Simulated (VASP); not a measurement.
ScAl4As: single point with PBE

Crystal: ScAl4As.

```
CELL_PARAMETERS angstrom
4.16160 0.00000 0.00000
0.00000 4.16160 0.00000
0.00000 0.00000 6.05961
ATOMIC_POSITIONS crystal
Sc 0.50000 0.50000 0.50000
Al 0.00000 0.00000 0.50000
Al 0.00000 0.00000 0.75534
Al 0.00000 0.00000 0.24466
Al 0.50000 0.50000 0.00000
As 0.00000 0.00000 0.00000
```

The cell was generated, and may not be a known phase.

```json
{"Program": "VASP 6.6.1", "Task": "single point", "Functional": "PBE", "Potentials or basis": "VASP PAW PBE potentials, release 64 (Sc_sv, Al, As)", "Cutoff": "520 eV", "k mesh": "4 × 4 × 4", "Occupations": "gaussian, width 0.1 eV", "Spin": "no spin polarisation", "Dipole correction": "no", "Further INCAR settings": "ALGO = Normal; EDIFF = 1e-06; NBANDS = 23"}
```

The pressure is 127.0 GPa. The largest force is 23.145 eV/Å and the band gap on the k mesh is zero (bands 14 and 15 overlap by 0.55 eV).

Forces in eV/Å, atoms in the order of the input:
```
Sc    0.000   0.000   0.000
Al    0.000   0.000   0.000
Al    0.000   0.000 -23.145
Al    0.000   0.000  23.145
Al    0.000   0.000   0.000
As    0.000   0.000   0.000
```

Stress tensor (GPa, compression positive):
```
 -4.61   0.00   0.00
  0.00  -4.61   0.00
  0.00   0.00 390.20
```

Levels at points of the mesh, in eV from the Fermi level:
```
           k point  band 11  band 12  band 13  band 14  band 15  band 16  band 17  band 18
(0.00, 0.00, 0.00)    -0.40    -0.18    -0.18     0.09     0.16     0.16     1.20     1.76
(0.50, 0.00, 0.00)    -2.29    -1.19    -0.65    -0.02     0.39     1.19     1.53     1.72
(0.50, 0.50, 0.00)    -2.13    -2.13    -1.68    -1.68     0.34     0.97     1.84     2.55
(0.00, 0.00, 0.50)    -2.10    -1.23    -1.23    -0.38    -0.16     1.23     1.37     1.37
(0.50, 0.00, 0.50)    -2.78    -1.87    -0.48    -0.03     0.56     0.78     1.81     2.29
(0.50, 0.50, 0.50)    -3.43    -3.14    -1.68    -1.24     0.44     0.44     1.86     2.55
```

It took 22 s on 1 thread of Intel(R) Xeon(R) 6975P-C (Granite Rapids), with other jobs on the host, peak memory 0.22 GiB.

Caveat: the k points lie up to 0.38 Å⁻¹ apart, too coarse for converged energies and pressures of a metal; atoms lie so close that the PAW spheres overlap strongly, which falsifies energies and pressures; forces of over 1 eV/Å act on the atoms, so gaps and moduli don't describe the material at rest.
